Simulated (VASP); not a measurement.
**Si4BW: relaxation of cell and atoms with PBE**

Si4BW:

```xyz
6
Lattice="0.0000 3.4024 3.4024 3.4024 0.0000 3.4024 3.4024 3.4024 0.0000" Properties=species:S:1:pos:R:3 pbc="T T T"
Si    2.5560    2.5560    4.2487
Si    2.5560    4.2487    2.5560
Si    4.2487    2.5560    2.5560
Si    4.2487    4.2487    4.2487
B     1.7012    1.7012    1.7012
W     0.0000    0.0000    0.0000
```

The cell was generated, and may not be a known phase.

```
Program                : VASP 6.6.1
Task                   : relaxation of cell and atoms
Functional             : PBE
Potentials or basis    : VASP PAW PBE potentials, release 64 (Si, B, W_sv)
Cutoff                 : 500 eV
k mesh                 : 10 × 10 × 10
Occupations            : gaussian, width 0.1 eV
Spin                   : no spin polarisation
Dipole correction      : no
Further INCAR settings : ALGO = Normal; EDIFF = 1e-07; IBRION = 2; EDIFFG = -0.01; NSW = 100; ISIF = 3
```

```json
{
  "Relaxed volume": "13.08 Å³/atom",
  "Relaxed cell": "a = 4.805 Å, b = 4.805 Å, c = 4.805 Å, α = 60.00°, β = 60.00°, γ = 60.00°",
  "Space group after relaxing (to 0.1 Å)": "F-43m (No. 216)",
  "Energy gained by relaxing": "0.1 meV/atom",
  "Ionic steps": "3",
  "Pressure after relaxing": "0.0 GPa",
  "Band gap on the k mesh": "zero (an odd number of electrons rules out a gap without spin polarisation)"
}
```

Step by step:
| step | energy change (eV) | largest force (eV/Å) | pressure (GPa) | volume (Å³) |
| --- | --- | --- | --- | --- |
| 1 | 0.0000 | 0.0245 | -0.59 | 78.77 |
| 2 | -0.0003 | 0.0195 | 0.44 | 78.22 |
| 3 | -0.0006 | 0.0009 | 0.01 | 78.45 |

Final structure:
```
Si B W
1.0
     0.00000    3.39773    3.39773
     3.39773    0.00000    3.39773
     3.39773    3.39773    0.00000
Si B W
4 1 1
Direct
  0.62432 0.62432 0.12704
  0.62432 0.12704 0.62432
  0.12704 0.62432 0.62432
  0.62432 0.62432 0.62432
  0.25000 0.25000 0.25000
  0.00000 0.00000 0.00000
```

Levels at points of the mesh, in eV from the Fermi level:
```csv
k point,band 14,band 15,band 16,band 17,band 18,band 19,band 20
"(0.00, 0.00, 0.00)",-4.54,-4.54,-0.68,-0.68,-0.68,1.60,2.11
"(0.50, 0.00, 0.00)",-2.91,-1.20,0.13,0.61,0.61,0.90,0.90
"(0.50, 0.50, 0.00)",-2.15,-1.40,0.34,0.40,0.67,0.67,1.81
```

Wall time 2.2 min on 1 thread of Intel Xeon 8481C, on a shared host, peak memory 0.26 GiB.

Caveat: spin-orbit coupling is left out, which moves the levels of the heavy elements; an odd number of electrons without spin polarisation forces a metal; a magnetic or distorted state may lie lower.
